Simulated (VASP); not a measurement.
Wanted: the native input for a VASP 6.6.1 run.

```
Task                   : relaxation of cell and atoms
Functional             : LDA
Potentials or basis    : VASP PAW LDA potentials, release 64 (Zr_sv)
Cutoff                 : 600 eV
k mesh                 : 12 × 12 × 8
Occupations            : gaussian, width 0.1 eV
Spin                   : no spin polarisation
Dipole correction      : no
Further INCAR settings : ALGO = Normal; EDIFF = 1e-06; IBRION = 2; EDIFFG = -0.002; NSW = 100; ISIF = 3
```

The structure of Zr lies in POSCAR:

```
Zr
1.0
    3.2392314100      0.0000000000      0.0000000000
   -1.6196157100      2.8052566900      0.0000000000
    0.0000000000      0.0000000000      5.1722200000
Zr
2
Direct
    0.3333333300      0.6666666700      0.2500000000
    0.6666666700      0.3333333300      0.7500000000
```

These files were run (other wordings do the same):

INCAR

```
PREC = Accurate
ENCUT = 600
EDIFF = 1E-6
ISMEAR = 0
SIGMA = 0.1
LREAL = F
LASPH = T
NELM = 100
ALGO = Normal
ISIF = 3
LWAVE = F
LCHARG = F
GGA = CA
IBRION = 2
NSW = 100
EDIFFG = -0.002
```

KPOINTS

```
Automatic mesh
0
Gamma
  12 12 8
```

Potentials or basis: VASP PAW LDA potentials, release 64 (Zr_sv).

Run with:

```console
$ cat potpaw_LDA.64/Zr_sv/POTCAR > POTCAR
$ mpirun -np 1 vasp_std > vasp.out
```

It gave:

```yaml
Relaxed_volume: 21.81 Å³/atom
Relaxed_cell: a = 3.154 Å, b = 3.154 Å, c = 5.065 Å, α = 90.00°, β = 90.00°, γ = 120.00°
Space_group_after_relaxing_to_0.1_Å: P6_3/mmc (No. 194)
Energy_gained_by_relaxing: 37.5 meV/atom
Ionic_steps: 10
Pressure_after_relaxing: 0.0 GPa
Band_gap_on_the_k_mesh: zero (bands 12 and 13 overlap by 1.22 eV)
```

Wall time 2.8 min on 1 thread of Intel(R) Xeon(R) 6975P-C (Granite Rapids), with other jobs on the host, peak memory 0.21 GiB.
